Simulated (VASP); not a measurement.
Input of a VASP 6.6.1 run:

Contents of INCAR:

```
SYSTEM = Bi4Te
PREC = Accurate
ENCUT = 520
EDIFF = 1E-6
ISMEAR = 0
SIGMA = 0.1
LREAL = .FALSE.
LASPH = .TRUE.
NELM = 100
ALGO = Normal
ISIF = 2
LWAVE = .FALSE.
LCHARG = .FALSE.
GGA = PE
NBANDS = 41
```

Contents of KPOINTS:

```
Automatic mesh
0
G
  4 4 4
  0 0 0
```

POSCAR

```
Bi4Te
1.0
   -3.4205009300      3.4205009300      3.4205009300
    3.4205009300     -3.4205009300      3.4205009300
    3.4205009300      3.4205009300     -3.4205009300
Bi Te
4 1
Direct
    0.0000000000      0.0000000000      0.5000000000
    0.5000000000      0.0000000000      0.0000000000
    0.0000000000      0.5000000000      0.0000000000
    0.5000000000      0.5000000000      0.5000000000
    0.0000000000      0.0000000000      0.0000000000
```

Potentials or basis: VASP PAW PBE potentials, release 64 (Bi_d, Te).

The run is started by

```console
$ cat potpaw_PBE.64/Bi_d/POTCAR potpaw_PBE.64/Te/POTCAR > POTCAR
$ mpirun -np 1 vasp_std > vasp.out
```

Question: What does it give for the band gap on the k mesh?

Answer: Zero (bands 33 and 34 overlap by 1.64 eV).

Question: Estimate the pressure.

Answer: 9.8 GPa.

Caveat: the cell stands under pressure; spin-orbit coupling is left out, which moves the levels of the heavy elements.

Timing: the PBE single point behind this (5 atoms in its input) took 90 s of wall time on one MPI rank of virtual AMD Turin. The host was shared with other jobs.
